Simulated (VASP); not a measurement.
# Pm (Im-3m) in VASP: single point with PBE

Aim: the single point of Pm with PBE.

All numbers are computed with VASP 6.6.1; they aren't measurements. Logs are shortened: lines on timing, memory, paths and dates and some standing lists are left out, and cuts for length are marked.

## (1) The cell of the first run

It takes space group Im-3m (No. 229, cubic). Conventional cell: a = 4.084 Å, b = 4.084 Å, c = 4.084 Å, α = 90.00°, β = 90.00°, γ = 90.00°. Within 4.6 Å of Pm (site symmetry m-3m) lie 14 Pm at 3.54 to 4.08 Å.

This isn't the form of Pm at room conditions, which is double hcp.

## (2) Single point, PBE, collinear spin, ferromagnetic start (34.07 Å³/atom)

The input, INCAR:

```
SYSTEM = Pm
ALGO = Normal
EDIFF = 1E-6
ENCUT = 600
GGA = PE
GGA_COMPAT = .False.
ISIF = 2
ISMEAR = 0
ISPIN = 2
LASPH = .True.
LCHARG = .False.
LMAXMIX = 6
LORBIT = 11
LREAL = .False.
LWAVE = .False.
MAGMOM = 5.17
NBANDS = 18
NELM = 200
PREC = Accurate
SIGMA = 0.05
```

The input, KPOINTS:

```
k-points
0
Gamma
  8 8 8
  0 0 0
```

The input, POSCAR:

```
Pm
1.0
   -2.0422017360      2.0422017360      2.0422017360
    2.0422017360     -2.0422017360      2.0422017360
    2.0422017360      2.0422017360     -2.0422017360
Pm
1
Direct
    0.0000000000      0.0000000000      0.0000000000
```

Potentials or basis: VASP PAW PBE potentials, release 64 (Pm).

Started as:

```
> cat potpaw_PBE.64/Pm/POTCAR > POTCAR
> mpirun -np 1 vasp_std > vasp.out
```

OUTCAR:

```text
SYSTEM = Pm
   EDIFF = 1E-6
   ENCUT = 600
   GGA = PE
   ISIF = 2
   ISMEAR = 0
   ISPIN = 2
   LASPH = .True.
   LORBIT = 11
   LREAL = .False.
   NELM = 200
   PREC = Accurate

 ion  position               nearest neighbor table
   1  0.000  0.000  0.000-

  LATTYP: Found a body centered cubic cell.
 ALAT       =     4.0844034720

  Lattice vectors:

 A1 = (  -2.0422017360,   2.0422017360,   2.0422017360)
 A2 = (   2.0422017360,  -2.0422017360,   2.0422017360)
 A3 = (   2.0422017360,   2.0422017360,  -2.0422017360)

Analysis of symmetry for initial positions (statically):
=====================================================================
 Subroutine PRICEL returns:
 Original cell was already a primitive cell.

 Routine SETGRP: Setting up the symmetry group for a
 body centered cubic supercell.

 Subroutine GETGRP returns: Found 48 space group operations
 (whereof 48 operations were pure point group operations)
 out of a pool of 48 trial point group operations.

The static configuration has the point symmetry O_h .

Analysis of symmetry for dynamics (positions and initial velocities):
=====================================================================
 Subroutine PRICEL returns:
 Original cell was already a primitive cell.

 Routine SETGRP: Setting up the symmetry group for a
 body centered cubic supercell.

 Subroutine GETGRP returns: Found 48 space group operations
 (whereof 48 operations were pure point group operations)
 out of a pool of 48 trial point group operations.

The dynamic configuration has the point symmetry O_h .

Analysis of structural, dynamic, and magnetic symmetry:
=====================================================================
 Subroutine PRICEL returns:
 Original cell was already a primitive cell.

 Routine SETGRP: Setting up the symmetry group for a
 body centered cubic supercell.

 Subroutine GETGRP returns: Found 48 space group operations
 (whereof 48 operations were pure point group operations)
 out of a pool of 48 trial point group operations.

The overall configuration has the point symmetry O_h .

 Subroutine INISYM returns: Found 48 space group operations
 (whereof 48 operations are pure point group operations),
 and found     1 'primitive' translations

----------------------------------------------------------------------------------------

                                     Primitive cell

  volume of cell :      34.0687

  direct lattice vectors                    reciprocal lattice vectors
    -2.042201736  2.042201736  2.042201736     0.000000000  0.244833794  0.244833794
     2.042201736 -2.042201736  2.042201736     0.244833794  0.000000000  0.244833794
     2.042201736  2.042201736 -2.042201736     0.244833794  0.244833794  0.000000000

  length of vectors
     3.537197166  3.537197166  3.537197166     0.346247273  0.346247273  0.346247273

  position of ions in fractional coordinates (direct lattice)
     0.000000000  0.000000000  0.000000000

  ion indices of the primitive-cell ions
   primitive index   ion index
                 1           1

----------------------------------------------------------------------------------------

 KPOINTS: k-points

Automatic generation of k-mesh.
 Grid dimensions read from file:
 generate k-points for:    8    8    8

 Generating k-lattice:

  Cartesian coordinates                     Fractional coordinates (reciprocal lattice)
     0.000000000  0.030604224  0.030604224     0.125000000  0.000000000  0.000000000
     0.030604224  0.000000000  0.030604224     0.000000000  0.125000000  0.000000000
     0.030604224  0.030604224  0.000000000     0.000000000  0.000000000  0.125000000

  Length of vectors
     0.043280909  0.043280909  0.043280909

  Shift w.r.t. Gamma in fractional coordinates (k-lattice)
     0.000000000  0.000000000  0.000000000

 Subroutine IBZKPT returns following result:
 ===========================================

 Found     29 irreducible k-points:

 Following reciprocal coordinates:
            Coordinates               Weight
  0.000000  0.000000  0.000000      1.000000
  0.125000  0.000000  0.000000     12.000000
  0.250000  0.000000  0.000000     12.000000
  0.375000  0.000000  0.000000     12.000000
  0.500000  0.000000  0.000000      6.000000
  0.125000  0.125000  0.000000     24.000000
[... 16 lines left out ...]
 -0.250000  0.250000  0.250000      6.000000
 -0.375000  0.375000  0.250000     24.000000
 [... further k-points ...]
   k-points           NKPTS =     29   k-points in BZ     NKDIM =     29   number of bands    NBANDS=     18
   number of dos      NEDOS =    301   number of ions     NIONS =      1
   total plane-waves  NPLWV =  21952
   dimension x,y,z NGX =    28 NGY =   28 NGZ =   28
   dimension x,y,z NGXF=    56 NGYF=   56 NGZF=   56
   ions per type =               1
   NGX,Y,Z   is equivalent  to a cutoff of  13.16, 13.16, 13.16 a.u.
   NGXF,Y,Z  is equivalent  to a cutoff of  26.32, 26.32, 26.32 a.u.
 SYSTEM =  Pm
   PREC   = accura    normal or accurate (medium, high low for compatibility)
   ISTART =      0    job   : 0-new  1-cont  2-samecut
   ICHARG =      2    charge: 1-file 2-atom 10-const
   ISPIN  =      2    spin polarized calculation?
   LNONCOLLINEAR =      F non collinear calculations
   LSORBIT =      F    spin-orbit coupling
   LASPH  =      T    aspherical Exc in radial PAW
   ENCUT  =  600.0 eV  44.10 Ry    6.64 a.u.   7.06  7.06  7.06*2*pi/ulx,y,z
   NELM   =    200;   NELMIN=  2; NELMDL= -5     # of ELM steps
   EDIFF  = 0.1E-05   stopping-criterion for ELM
   LREAL  =      F    real-space projection
   EDIFFG = 0.1E-04   stopping-criterion for IOM
   NSW    =      0    number of steps for IOM
   IBRION =     -1    ionic relax: 0-MD 1-quasi-New 2-CG
   NFREE  =      0    steps in history (QN), initial steepest desc. (CG)
   ISIF   =      2    stress and relaxation
   ISYM   =      2    0-nonsym 1-usesym 2-fastsym
   POTIM  = 0.5000    time-step for ionic-motion
   TEBEG  =    0.0;   TEEND  =   0.0 temperature during run
   PSTRESS=    0.0 pullay stress
   NELECT =      15.0000    total number of electrons
   NUPDOWN=      -1.0000    fix difference up-down
   EMIN   =  10.00;   EMAX   =-10.00  energy-range for DOS
   EFERMI =   0.00;   METHOD = LEGACY
   ISMEAR =     0;   SIGMA  =   0.05  broadening in eV -4-tet -1-fermi 0-gaus
   EFERMI_NEDOS =   21; number of points for ismear=-14 and -15
   IALGO  =     38    algorithm
   IMIX   =      4    mixing-type and parameters
     AMIX     =   0.40;   BMIX     =  1.00
     AMIX_MAG =   1.60;   BMIX_MAG =  1.00
  volume/ion in A,a.u.               =      34.07       229.91
  Fermi-wavevector in a.u.,A,eV,Ry     =   1.245432  2.353525 21.104001  1.551100
  Thomas-Fermi vector in A             =   2.379654
   LORBIT       =     11    0 simple, 1 ext, 2 COOP (PROOUT), +10 PAW based schemes
   GGA     = PE    functional components
   LHFCALC =     F    Hartree Fock is set to
   AEXX    =    0.0000 exact exchange contribution
   IVDW    =     0    specifies the selected vdW correction
   LEPSILON=     F    determine dielectric tensor
   LRPA    =     F    only Hartree local field effects (RPA)
 spin polarized calculation
 Gauss-broadening in eV      SIGMA  =   0.05
  energy-cutoff  :      600.00
  volume of cell :       34.07
 maximum number of plane-waves:      1157
   NGX = 15   NGY = 15   NGZ = 15

 number of electron      15.0000001 magnetization       4.9663626

 Free energy of the ion-electron system (eV)
  ---------------------------------------------------
  ext. energy  EPLUGINS =         0.00000000
  ---------------------------------------------------
  free energy    TOTEN  =        -7.70189308 eV

  energy without entropy =       -7.69564321  energy(sigma->0) =       -7.69876814

 E-fermi :   5.8910     XC(G=0):  -9.8587

 val. band max:        5.8886563389   @ k =   0.2500   0.0000   0.0000
 cond. band min:       5.9031302822   @ k =   0.3750   0.0000   0.0000
 fundamental gap:      0.0144739433
 Fermi energy:         5.8909987661

 spin component 1

 k-point     1 :       0.0000    0.0000    0.0000
  band No.  band energies     occupation
      1     -32.8316      1.00000
      2     -12.6954      1.00000
      3     -12.6954      1.00000
      4     -12.6954      1.00000
      5       1.7513      1.00000
      6       5.3292      1.00000
[... 10 lines left out ...]
     17       9.9497      0.00000
     18      16.5863      0.00000

 k-point     2 :       0.1250    0.0000    0.0000
  band No.  band energies     occupation
      1     -32.8133      1.00000
      2     -12.8651      1.00000
      3     -12.7458      1.00000
      4     -12.6971      1.00000
      5       2.2194      1.00000
      6       5.2682      1.00000
[... 10 lines left out ...]
     17       9.9963      0.00000
     18      16.9802      0.00000

 k-point     3 :       0.2500    0.0000    0.0000
  band No.  band energies     occupation
      1     -32.7690      1.00000
      2     -13.2512      1.00000
      3     -12.8649      1.00000
      4     -12.7013      1.00000
      5       3.2910      1.00000
      6       5.1686      1.00000
[... 10 lines left out ...]
     17      10.1884      0.00000
     18      16.9089      0.00000

 k-point     4 :       0.3750    0.0000    0.0000
  band No.  band energies     occupation
      1     -32.7241      1.00000
      2     -13.6091      1.00000
      3     -12.9803      1.00000
      4     -12.7058      1.00000
      5       3.9243      1.00000
      6       5.1079      1.00000
[... 375 lines left out ...]
      4     -13.2366      1.00000
      5       5.0458      1.00000
      6       5.3972      1.00000
[... 10 lines left out ...]
     17      12.2952      0.00000
     18      15.9226      0.00000

 k-point    23 :      -0.2500    0.2500    0.2500
  band No.  band energies     occupation
      1     -32.7151      1.00000
      2     -13.2750      1.00000
      3     -13.0496      1.00000
      4     -13.0496      1.00000
      5       4.5401      1.00000
      6       5.0551      1.00000
[... 10 lines left out ...]
     17      10.8928      0.00000
     18      16.4702      0.00000

 k-point    24 :      -0.3750    0.3750    0.2500
  band No.  band energies     occupation
      1     -32.6766      1.00000
      2     -13.4813      1.00000
      3     -13.1749      1.00000
      4     -13.0845      1.00000
      5       4.9101      1.00000
      6       5.0058      1.00000
[... 10 lines left out ...]
     17      11.2623      0.00000
     18      16.6991      0.00000

 [... further k-points ...]

 spin component 2

 k-point     1 :       0.0000    0.0000    0.0000
  band No.  band energies     occupation
      1     -30.7306      1.00000
      2     -11.1062      1.00000
      3     -11.1062      1.00000
      4     -11.1062      1.00000
      5       2.5129      1.00000
      6       8.1314      0.00000
[... 10 lines left out ...]
     17      10.8627      0.00000
     18      17.3871      0.00000

 k-point     2 :       0.1250    0.0000    0.0000
  band No.  band energies     occupation
      1     -30.7094      1.00000
      2     -11.2984      1.00000
      3     -11.1621      1.00000
      4     -11.1084      1.00000
      5       2.9972      1.00000
      6       7.8081      0.00000
[... 10 lines left out ...]
     17      10.9587      0.00000
     18      17.7895      0.00000

 k-point     3 :       0.2500    0.0000    0.0000
  band No.  band energies     occupation
      1     -30.6581      1.00000
      2     -11.7317      1.00000
      3     -11.2937      1.00000
      4     -11.1137      1.00000
      5       4.0849      1.00000
      6       7.3217      0.00000
[... 10 lines left out ...]
     17      11.2125      0.00000
     18      17.7981      0.00000

 k-point     4 :       0.3750    0.0000    0.0000
  band No.  band energies     occupation
      1     -30.6060      1.00000
      2     -12.1297      1.00000
      3     -11.4208      1.00000
      4     -11.1193      1.00000
      5       4.6803      1.00000
      6       6.9272      0.00000
[... 375 lines left out ...]
      4     -11.7155      1.00000
      5       6.9944      0.00000
      6       6.9944      0.00000
[... 10 lines left out ...]
     17      13.5302      0.00000
     18      16.9306      0.00000

 k-point    23 :      -0.2500    0.2500    0.2500
  band No.  band energies     occupation
      1     -30.5960      1.00000
      2     -11.7600      1.00000
      3     -11.4990      1.00000
      4     -11.4990      1.00000
      5       5.3580      1.00000
      6       6.5404      0.00000
[... 10 lines left out ...]
     17      11.9691      0.00000
     18      17.3893      0.00000

 k-point    24 :      -0.3750    0.3750    0.2500
  band No.  band energies     occupation
      1     -30.5516      1.00000
      2     -11.9847      1.00000
      3     -11.6375      1.00000
      4     -11.5394      1.00000
      5       5.7304      1.00000
      6       6.1030      0.00000
[... 10 lines left out ...]
     17      12.3422      0.00000
     18      17.7022      0.00000

 [... further k-points ...]
[... 5 lines left out ...]
  --------------------------------------------------------------------------------------
  -------------------------------------------------------------------------------------
  Total        0.3790525      0.3790525      0.3790525      0.0000000      0.0000000      0.0000000
  in kB       17.8260062     17.8260062     17.8260062      0.0000000      0.0000000      0.0000000
  external PRESSURE =      17.8260062 kB  Pullay stress =       0.0000000 kB

 VOLUME and BASIS-vectors are now :
 -----------------------------------------------------------------------------
  energy-cutoff  :      600.00
  volume of cell :       34.07
      direct lattice vectors                 reciprocal lattice vectors
    -2.042201736  2.042201736  2.042201736     0.000000000  0.244833794  0.244833794
     2.042201736 -2.042201736  2.042201736     0.244833794  0.000000000  0.244833794
     2.042201736  2.042201736 -2.042201736     0.244833794  0.244833794  0.000000000

 POSITION                                       TOTAL-FORCE (eV/Angst)
 -----------------------------------------------------------------------------------
      0.00000      0.00000      0.00000        -0.000000     -0.000000     -0.000000
 -----------------------------------------------------------------------------------
    total drift:                               -0.000000     -0.000000     -0.000000

  FREE ENERGIE OF THE ION-ELECTRON SYSTEM (eV)
  ---------------------------------------------------
  free  energy   TOTEN  =        -7.7018930779 eV

  energy  without entropy=       -7.6956432098  energy(sigma->0) =       -7.69876814

 total charge

# of ion       s       p       d       f       tot
--------------------------------------------------
    1        2.055   5.488   0.494   4.368  12.405

 magnetization (x)

# of ion       s       p       d       f       tot
--------------------------------------------------
    1       -0.008   0.024   0.136   4.350   4.503
```

It took 42 s on 1 thread of Intel Xeon 8481C, shared host; peak memory 0.2 GiB.

Results:

* Free energy: -7.7019 eV
* Pressure: 1.8 GPa
* Band gap on the k mesh: zero (filled and empty bands overlap)
* Net moment: 4.97 μB per cell
* Site moments: Pm +4.50 μB
* Valence electrons inside the program's atomic spheres: Pm 12.40

Levels at points of the mesh, in eV from the Fermi level:
Spin up:
```
           k point  band 6  band 7  band 8  band 9  band 10  band 11  band 12  band 13  band 14  band 15
(0.00, 0.00, 0.00)   -0.56   -0.34   -0.34   -0.34    -0.07    -0.07    -0.07     1.83     1.83     1.83
(0.50, 0.00, 0.00)   -0.80   -0.55   -0.50   -0.35     0.10     0.10     0.20     0.24     2.25     4.11
(0.50, 0.50, 0.50)   -1.71   -0.95   -0.54   -0.54    -0.54     0.34     0.34     0.34     6.41     6.41
```
Spin down:
```csv
k point,band 1,band 2,band 3,band 4,band 5,band 6,band 7,band 8,band 9,band 10
"(0.00, 0.00, 0.00)",-36.62,-17.00,-17.00,-17.00,-3.38,2.24,2.24,2.24,2.69,2.69
"(0.50, 0.00, 0.00)",-36.48,-18.18,-17.36,-17.01,-1.20,0.88,2.25,2.34,2.70,3.06
"(0.50, 0.50, 0.50)",-36.37,-17.79,-17.79,-17.79,-1.02,-1.02,2.83,2.83,2.83,2.89
```

Caveat: the magnetic or orbital state may not be the lowest; spin-orbit coupling is left out, which moves the levels of the heavy elements; semilocal functionals describe open f shells poorly, which spoils levels, moments and volumes.
